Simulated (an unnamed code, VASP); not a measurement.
# Two plane-wave programs on CO2

```xyz
6
Lattice="4.1926 0.0000 0.0000 0.0000 4.1926 0.0000 0.0000 0.0000 4.6051" Properties=species:S:1:pos:R:3 pbc="T T T"
C     2.0963    2.0963    2.3026
C     0.0000    0.0000    0.0000
O     1.2757    2.9169    2.3026
O     2.9169    1.2757    2.3026
O     0.8206    0.8206    0.0000
O     3.3719    3.3719    0.0000
```

Alike in both runs: task single point; functional PBE0; k mesh 4 × 4 × 4; no spin polarisation.

```csv
,VASP,unnamed code
version,VASP 6.6.1,unnamed code
potentials or method,"VASP PAW PBE potentials, release 64 (C, O)","plane waves, PAW"
plane-wave cutoff (eV),520,420
occupations,"gaussian, width 0.01 eV",fixed
valence electrons in the cell,32,32
```

The unnamed code gave:

```
gap on the k mesh at the Fermi level (eV)                     : 9.21
pressure (GPa)                                                : -0.2
traceless stress, the component that is largest in VASP (GPa) : 2.31
rms of the force components (eV/Å)                            : 0.361
```

Estimate VASP's values.

gap on the k mesh at the Fermi level (eV): 9.19; pressure (GPa): 1.9; traceless stress, the component that is largest in VASP (GPa): -0.17; rms of the force components (eV/Å): 0.026.

Atom by atom the forces differ by 0.387 eV/Å (rms over components). The unnamed code's warnings: stress exchange threshold loose, stress scf threshold loose.

Noted on VASP's run: the standard files for N, O and F lose accuracy on very short bonds.

Run times:

|  | VASP | unnamed code |
| --- | --- | --- |
| wall time | not given | 29 s |
| run on | 1 core | 4 threads |
| processor | Intel Xeon Platinum 8259CL (Skylake/Cascade Lake) | Arm Neoverse V1 |
| launch command | `mpirun -np 1 vasp_std > vasp.out` | `dft run input.yaml --threads 4 --pin off --max-ram 5529MiB --backend cpu --events-out ev --progress --plain --runs-dir out` |

Each run was timed once on a shared host, so it is rough. A run may also have computed things that aren't shown. The unnamed code was a development build. These times show the scale of the cost.
